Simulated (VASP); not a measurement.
# SrMg (P-6m2) in VASP: a series of runs

Runs on SrMg. Level: LDA. Tasks: single point.

Program: VASP 6.6.1. These are calculated values, not measurements. Logs are shortened: lines on timing, memory, paths and dates and some standing lists are left out, and cuts for length are marked.

## (1) The cell of the first run

Symmetry: P-6m2, No. 187, hexagonal system. Conventional cell: a = 4.052 Å, b = 4.052 Å, c = 5.589 Å, α = 90.00°, β = 90.00°, γ = 120.00°. Within 4.8 Å of Sr (site symmetry -6m2) lie 6 Mg at 3.64 Å and 6 Sr at 4.05 Å. Mg (site symmetry -6m2) has 6 Sr at 3.64 Å and 6 Mg at 4.05 Å within 4.8 Å.

## (2) Single point, LDA

INCAR reads:

```
PREC = Accurate ; ENCUT = 600
EDIFF = 1E-6 ; ISMEAR = 1
SIGMA = 0.05 ; LREAL = F
LASPH = T ; NELM = 120
ALGO = Normal ; ISIF = 2
LWAVE = F ; LCHARG = T
LELF = T ; LVHAR = T
NBANDS = 13 ; GGA_COMPAT = F
```

KPOINTS reads:

```
Automatic mesh
0
Gamma
  8 8 5
```

POSCAR reads:

```
SrMg
1.0
    4.0516740000      0.0000000000      0.0000000000
   -2.0258370000      3.5088526119      0.0000000000
    0.0000000000      0.0000000000      5.5893800000
Sr Mg
1 1
Direct
    0.0000000000      0.0000000000      0.0000000000
    0.6666666667      0.3333333333      0.5000000000
```

Potentials or basis: VASP PAW LDA potentials, release 64 (Sr_sv, Mg).

Command:

```sh
cat potpaw_LDA.64/Sr_sv/POTCAR potpaw_LDA.64/Mg/POTCAR > POTCAR
mpirun -np 1 vasp_std > vasp.out
```

OUTCAR:

```text
PREC = Accurate
   ENCUT = 600
   EDIFF = 1E-6
   ISMEAR = 1
   LREAL = F
   LASPH = T
   NELM = 120
   ISIF = 2

 ion  position               nearest neighbor table
   1  0.000  0.000  0.000-   2 3.64   2 3.64   2 3.64   2 3.64   2 3.64   2 3.64
   2  0.667  0.333  0.500-   1 3.64   1 3.64   1 3.64   1 3.64   1 3.64   1 3.64

  LATTYP: Found a hexagonal cell.
 ALAT       =     4.0516740000
 C/A-ratio  =     1.3795236241

  Lattice vectors:

 A1 = (   4.0516740000,   0.0000000000,   0.0000000000)
 A2 = (  -2.0258370000,   3.5088526119,   0.0000000000)
 A3 = (   0.0000000000,   0.0000000000,   5.5893800000)

Analysis of symmetry for initial positions (statically):
=====================================================================
 Subroutine PRICEL returns:
 Original cell was already a primitive cell.

 Routine SETGRP: Setting up the symmetry group for a
 hexagonal supercell.

 Subroutine GETGRP returns: Found 12 space group operations
 (whereof 12 operations were pure point group operations)
 out of a pool of 24 trial point group operations.

The static configuration has the point symmetry D_3h.

Analysis of symmetry for dynamics (positions and initial velocities):
=====================================================================
 Subroutine PRICEL returns:
 Original cell was already a primitive cell.

 Routine SETGRP: Setting up the symmetry group for a
 hexagonal supercell.

 Subroutine GETGRP returns: Found 12 space group operations
 (whereof 12 operations were pure point group operations)
 out of a pool of 24 trial point group operations.

The dynamic configuration has the point symmetry D_3h.

 Subroutine INISYM returns: Found 12 space group operations
 (whereof 12 operations are pure point group operations),
 and found     1 'primitive' translations

----------------------------------------------------------------------------------------

                                     Primitive cell

  volume of cell :      79.4627

  direct lattice vectors                    reciprocal lattice vectors
     4.051674000  0.000000000  0.000000000     0.246811565  0.142496723  0.000000000
    -2.025837000  3.508852612  0.000000000     0.000000000  0.284993447  0.000000000
     0.000000000  0.000000000  5.589380000     0.000000000  0.000000000  0.178910720

  length of vectors
     4.051674000  4.051674000  5.589380000     0.284993447  0.284993447  0.178910720

  position of ions in fractional coordinates (direct lattice)
     0.000000000  0.000000000  0.000000000
     0.666666667  0.333333333  0.500000000

  ion indices of the primitive-cell ions
   primitive index   ion index
                 1           1
                 2           2

----------------------------------------------------------------------------------------

 KPOINTS: Automatic mesh

Automatic generation of k-mesh.
 Grid dimensions read from file:
 generate k-points for:    8    8    5

 Generating k-lattice:

  Cartesian coordinates                     Fractional coordinates (reciprocal lattice)
     0.030851446  0.017812090  0.000000000     0.125000000  0.000000000  0.000000000
     0.000000000  0.035624181  0.000000000     0.000000000  0.125000000  0.000000000
     0.000000000  0.000000000  0.035782144     0.000000000  0.000000000  0.200000000

  Length of vectors
     0.035624181  0.035624181  0.035782144

  Shift w.r.t. Gamma in fractional coordinates (k-lattice)
     0.000000000  0.000000000  0.000000000

 Subroutine IBZKPT returns following result:
 ===========================================

 Found     30 irreducible k-points:

 Following reciprocal coordinates:
            Coordinates               Weight
  0.000000  0.000000  0.000000      1.000000
  0.125000 -0.000000  0.000000      6.000000
  0.250000 -0.000000  0.000000      6.000000
  0.375000 -0.000000  0.000000      6.000000
  0.500000 -0.000000  0.000000      3.000000
  0.125000  0.125000  0.000000      6.000000
[... 16 lines left out ...]
  0.250000 -0.000000  0.400000     12.000000
  0.375000 -0.000000  0.400000     12.000000
 [... further k-points ...]
   k-points           NKPTS =     30   k-points in BZ     NKDIM =     30   number of bands    NBANDS=     13
   number of dos      NEDOS =    301   number of ions     NIONS =      2
   total plane-waves  NPLWV =  49152
   dimension x,y,z NGX =    32 NGY =   32 NGZ =   48
   dimension x,y,z NGXF=    64 NGYF=   64 NGZF=   96
   ions per type =               1   1
   NGX,Y,Z   is equivalent  to a cutoff of  13.13, 13.13, 14.28 a.u.
   NGXF,Y,Z  is equivalent  to a cutoff of  26.26, 26.26, 28.55 a.u.
 SYSTEM =  unknown system
   PREC   = accura    normal or accurate (medium, high low for compatibility)
   ISTART =      0    job   : 0-new  1-cont  2-samecut
   ICHARG =      2    charge: 1-file 2-atom 10-const
   ISPIN  =      1    spin polarized calculation?
   LNONCOLLINEAR =      F non collinear calculations
   LSORBIT =      F    spin-orbit coupling
   LASPH  =      T    aspherical Exc in radial PAW
   ENCUT  =  600.0 eV  44.10 Ry    6.64 a.u.   8.09  8.09 11.16*2*pi/ulx,y,z
   NELM   =    120;   NELMIN=  2; NELMDL= -5     # of ELM steps
   EDIFF  = 0.1E-05   stopping-criterion for ELM
   LREAL  =      F    real-space projection
   EDIFFG = 0.1E-04   stopping-criterion for IOM
   NSW    =      0    number of steps for IOM
   IBRION =     -1    ionic relax: 0-MD 1-quasi-New 2-CG
   NFREE  =      0    steps in history (QN), initial steepest desc. (CG)
   ISIF   =      2    stress and relaxation
   ISYM   =      2    0-nonsym 1-usesym 2-fastsym
   POTIM  = 0.5000    time-step for ionic-motion
   TEBEG  =    0.0;   TEEND  =   0.0 temperature during run
   PSTRESS=    0.0 pullay stress
   NELECT =      12.0000    total number of electrons
   NUPDOWN=      -1.0000    fix difference up-down
   EMIN   =  10.00;   EMAX   =-10.00  energy-range for DOS
   EFERMI =   0.00;   METHOD = LEGACY
   ISMEAR =     1;   SIGMA  =   0.05  broadening in eV -4-tet -1-fermi 0-gaus
   EFERMI_NEDOS =   21; number of points for ismear=-14 and -15
   IALGO  =     38    algorithm
   IMIX   =      4    mixing-type and parameters
     AMIX     =   0.40;   BMIX     =  1.00
     AMIX_MAG =   1.60;   BMIX_MAG =  1.00
  volume/ion in A,a.u.               =      39.73       268.12
  Fermi-wavevector in a.u.,A,eV,Ry     =   0.871795  1.647453 10.340778  0.760026
  Thomas-Fermi vector in A             =   1.990953
   LORBIT       =      0    0 simple, 1 ext, 2 COOP (PROOUT), +10 PAW based schemes
   GGA     = CA    functional components
   LHFCALC =     F    Hartree Fock is set to
   AEXX    =    0.0000 exact exchange contribution
   IVDW    =     0    specifies the selected vdW correction
   LEPSILON=     F    determine dielectric tensor
   LRPA    =     F    only Hartree local field effects (RPA)
 non-spin polarized calculation
 Methfessel and Paxton  Order N= 1 SIGMA  =   0.05
  energy-cutoff  :      600.00
  volume of cell :       79.46
 maximum number of plane-waves:      2674
   NGX = 17   NGY = 17   NGZ = 23

 number of electron      12.0000000 magnetization

 Free energy of the ion-electron system (eV)
  ---------------------------------------------------
  ext. energy  EPLUGINS =         0.00000000
  ---------------------------------------------------
  free energy    TOTEN  =        -3.47449400 eV

  energy without entropy =       -3.47405493  energy(sigma->0) =       -3.47434764

 E-fermi :   1.5301     XC(G=0):  -7.8625

 val. band max:        1.5124742156   @ k =   0.3750   0.1250   0.4000
 cond. band min:       1.6063713928   @ k =   0.2500   0.2500   0.2000
 fundamental gap:      0.0938971772
 Fermi energy:         1.5301083321

 k-point     1 :       0.0000    0.0000    0.0000
  band No.  band energies     occupation
      1     -34.5830      2.00000
      2     -16.7098      2.00000
      3     -16.5609      2.00000
      4     -16.5609      2.00000
      5      -3.1969      2.00000
      6       0.9945      2.00000
      7       1.9633     -0.00000
      8       4.0039      0.00000
      9       4.0039      0.00000
     10       5.7189      0.00000
     11       5.7189      0.00000
     12       7.1716      0.00000
     13       8.4320      0.00000

 k-point     2 :       0.1250   -0.0000    0.0000
  band No.  band energies     occupation
      1     -34.5801      2.00000
      2     -16.7038      2.00000
      3     -16.6011      2.00000
      4     -16.5701      2.00000
      5      -2.9802      2.00000
      6       1.2359      2.00000
      7       1.9306     -0.00000
      8       3.4976      0.00000
      9       4.2248      0.00000
     10       5.5750      0.00000
     11       5.7272      0.00000
     12       6.4746      0.00000
     13       7.8367      0.00000

 k-point     3 :       0.2500   -0.0000    0.0000
  band No.  band energies     occupation
      1     -34.5730      2.00000
      2     -16.6963      2.00000
      3     -16.6893      2.00000
      4     -16.5923      2.00000
      5      -2.3587      2.00000
      6       1.8210     -0.00000
      7       1.8656     -0.00000
      8       2.5178     -0.00000
      9       4.8171      0.00000
     10       5.0930      0.00000
     11       5.2697      0.00000
     12       5.6395      0.00000
     13       7.1807      0.00000
[... 305 lines left out ...]
 k-point    23 :       0.2500   -0.0000    0.4000
  band No.  band energies     occupation
      1     -34.5729      2.00000
      2     -16.6964      2.00000
      3     -16.6955      2.00000
      4     -16.5920      2.00000
      5      -1.6788      2.00000
      6      -0.2461      2.00000
      7       2.8751      0.00000
      8       3.1588      0.00000
      9       4.1632      0.00000
     10       4.5356      0.00000
     11       5.0932      0.00000
     12       6.5157      0.00000
     13       7.8851      0.00000

 k-point    24 :       0.3750   -0.0000    0.4000
  band No.  band energies     occupation
      1     -34.5659      2.00000
      2     -16.7882      2.00000
      3     -16.6808      2.00000
      4     -16.6140      2.00000
      5      -0.9367      2.00000
      6       0.5444      2.00000
      7       1.8405     -0.00000
      8       2.4299     -0.00000
      9       4.1812      0.00000
     10       4.2998      0.00000
     11       6.1125      0.00000
     12       6.1474      0.00000
     13       7.2317      0.00000

 [... further k-points ...]

------------------------ aborting loop because EDIFF is reached ----------------------------------------

  FORCE on cell =-STRESS in cart. coord.  units (eV):
  Direction    XX          YY          ZZ          XY          YZ          ZX
  --------------------------------------------------------------------------------------
  -------------------------------------------------------------------------------------
  Total       -0.6996424     -0.6996424     -0.9754286      0.0000000      0.0000000      0.0000000
  in kB      -14.1066346    -14.1066346    -19.6672133      0.0000000      0.0000000      0.0000000
  external PRESSURE =     -15.9601608 kB  Pullay stress =       0.0000000 kB

 VOLUME and BASIS-vectors are now :
 -----------------------------------------------------------------------------
  energy-cutoff  :      600.00
  volume of cell :       79.46
      direct lattice vectors                 reciprocal lattice vectors
     4.051674000  0.000000000  0.000000000     0.246811565  0.142496723  0.000000000
    -2.025837000  3.508852612  0.000000000     0.000000000  0.284993447  0.000000000
     0.000000000  0.000000000  5.589380000     0.000000000  0.000000000  0.178910720

 POSITION                                       TOTAL-FORCE (eV/Angst)
 -----------------------------------------------------------------------------------
      0.00000      0.00000      0.00000        -0.000000      0.000000      0.000000
      2.02584      1.16962      2.79469         0.000000      0.000000      0.000000
 -----------------------------------------------------------------------------------
    total drift:                                0.000000     -0.000000     -0.000000

  FREE ENERGIE OF THE ION-ELECTRON SYSTEM (eV)
  ---------------------------------------------------
  free  energy   TOTEN  =        -3.4744939973 eV

  energy  without entropy=       -3.4740549316  energy(sigma->0) =       -3.47434764
```

Wall time 41 s (1 thread of Intel Xeon 8259CL, shared host); peak memory 0.2 GiB.

What came out:

```yaml
Free_energy: -3.4745 eV
Pressure: -1.6 GPa
Band_gap_on_the_k_mesh: zero (bands 6 and 7 overlap by 0.48 eV)
```

## (3) Single point, LDA

INCAR reads:

```
PREC     = Accurate       # precision mode
ENCUT    = 600            # plane-wave cutoff, eV
EDIFF    = 1E-6           # SCF threshold, eV
ISMEAR   = 1              # smearing method
SIGMA    = 0.05           # smearing width, eV
LREAL    = F              # projectors in reciprocal space
LASPH    = T              # aspherical terms in the spheres
NELM     = 120            # most SCF steps
ALGO     = Normal         # electronic algorithm
ISIF     = 2              # what is computed and relaxed
LWAVE    = F              # write WAVECAR
LCHARG   = T              # write CHGCAR
GGA      = CA             # functional
LELF     = T              # ELF
LVHAR    = T            
NBANDS   = 13             # bands
GGA_COMPAT= F
```

KPOINTS is that of step 2.

POSCAR is that of step 2.

Potentials or basis: VASP PAW LDA potentials, release 64 (Sr_sv, Mg).

Command:

```sh
cat potpaw_LDA.64/Sr_sv/POTCAR potpaw_LDA.64/Mg/POTCAR > POTCAR
mpirun -np 1 vasp_std > vasp.out
```

Wall time 44 s (1 thread of Intel Xeon 8259CL, shared host); peak memory 0.2 GiB.

Results (log left out):

```yaml
Free_energy: -3.4745 eV
Pressure: -1.6 GPa
Band_gap_on_the_k_mesh: zero (bands 6 and 7 overlap by 0.48 eV)
```

Stress tensor (GPa, compression positive):
```
-1.41  0.00  0.00
 0.00 -1.41  0.00
 0.00  0.00 -1.97
```

Levels at points of the mesh, in eV from the Fermi level:
| k point | band 2 | band 3 | band 4 | band 5 | band 6 | band 7 | band 8 | band 9 | band 10 | band 11 |
| --- | --- | --- | --- | --- | --- | --- | --- | --- | --- | --- |
| (0.00, 0.00, 0.00) | -18.24 | -18.09 | -18.09 | -4.73 | -0.54 | 0.43 | 2.47 | 2.47 | 4.19 | 4.19 |
| (0.50, 0.00, 0.00) | -18.36 | -18.20 | -18.15 | -2.04 | -1.26 | 0.28 | 0.70 | 3.38 | 3.73 | 3.86 |

The gap in the log of VASP goes by the Fermi energy; the results here count the filled bands.